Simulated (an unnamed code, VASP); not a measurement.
One calculation of GaN, two programs

```
Ga N
1.0
     3.18900    0.00000    0.00000
    -1.59450    2.76176    0.00000
     0.00000    0.00000    5.21611
Ga N
2 2
Direct
  0.33333 0.66667 0.00047
  0.66667 0.33333 0.50047
  0.33333 0.66667 0.37653
  0.66667 0.33333 0.87653
```

Alike in both runs: functional LDA; k mesh 8 × 8 × 5; occupations gaussian, width 0.05 eV; no spin polarisation.

The unnamed code relaxed the structure, and its values are those at the end. VASP's run is a single point on that final structure, the one shown.

```csv
,VASP,unnamed code
version,VASP 6.6.1,unnamed code
potentials or method,"VASP PAW LDA potentials, release 64 (Ga_d, N_h)","scalar-relativistic, plane waves, PAW"
plane-wave cutoff (eV),1330,420
valence electrons in the cell,36,36
```

VASP gave:

| Item | Value |
| --- | --- |
| pressure (GPa) | -5.9 |

Which values does the unnamed code return?

Pressure (GPa): -7.2.

LDA's correlation is that of Perdew and Zunger in VASP and of Perdew and Wang (1992) in the unnamed code. The unnamed code's warnings: stress scf threshold loose.

Cost of the runs:

|  | unnamed code | VASP |
| --- | --- | --- |
| wall time | 1.9 s | not given |
| run on | 4 threads | 1 core |
| processor | Intel Xeon Platinum 8375C (Ice Lake) | Intel Xeon 6975P-C (Granite Rapids) |
| launch command | `dft run input.yaml --threads 4 --pin off --max-ram 10240MiB --backend cpu --events-out ev --progress --plain --runs-dir out` | `mpirun -np 1 vasp_std > vasp.out` |

Each time is that of a single run on a shared host, so it is rough. The unnamed code's time covers its whole relaxation, of 4 steps. The unnamed code was a development build. These times show the scale of the cost.
